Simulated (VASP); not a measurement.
Set up this calculation in VASP 6.6.1, as the native input.

* Task: single point
* Functional: PBE
* Potentials or basis: VASP PAW PBE potentials, release 64 (Bi_d, H)
* Cutoff: 500 eV
* k mesh: 6 × 6 × 6
* Occupations: gaussian, width 0.1 eV
* Spin: no spin polarisation
* Dipole correction: no
* Further INCAR settings: ALGO = Normal; EDIFF = 1e-06; NBANDS = 16

The structure of BiH2 lies in POSCAR:

```
BiH2
1.0
    1.9134006724      1.1047023933      4.2562680441
   -1.9134006724      1.1047023933      4.2562680441
    0.0000000000     -2.2094047865      4.2562680441
Bi H
1 2
Direct
   -0.0580158329     -0.0580158329     -0.0580158329
    0.7985622586      0.7985622586      0.7985622586
    0.5927535743      0.5927535743      0.5927535743
```

One way to write it, as run:

INCAR

```
PREC = Accurate ; ENCUT = 500
EDIFF = 1E-6 ; ISMEAR = 0
SIGMA = 0.1 ; LREAL = F
LASPH = T ; NELM = 120
ALGO = Normal ; ISIF = 2
LWAVE = F ; LCHARG = T
GGA = PE ; LELF = T
LVHAR = T ; NBANDS = 16
GGA_COMPAT = F
```

KPOINTS

```
Automatic mesh
0
Gamma
  6 6 6
```

Potentials or basis: VASP PAW PBE potentials, release 64 (Bi_d, H).

Launch:

```sh
$ cat potpaw_PBE.64/Bi_d/POTCAR potpaw_PBE.64/H/POTCAR > POTCAR
$ mpirun -np 1 vasp_std > vasp.out
```

It gave:

| Item | Value |
| --- | --- |
| Pressure | -0.1 GPa |
| Largest force | 0.009 eV/Å |
| Band gap on the k mesh | zero (an odd number of electrons rules out a gap without spin polarisation) |

Caveat: spin-orbit coupling is left out, which moves the levels of the heavy elements; an odd number of electrons without spin polarisation forces a metal; a magnetic or distorted state may lie lower.

Run time: 32 s on 1 thread of Intel(R) Xeon(R) Processor (Emerald Rapids) (shared host), peak memory 0.21 GiB.
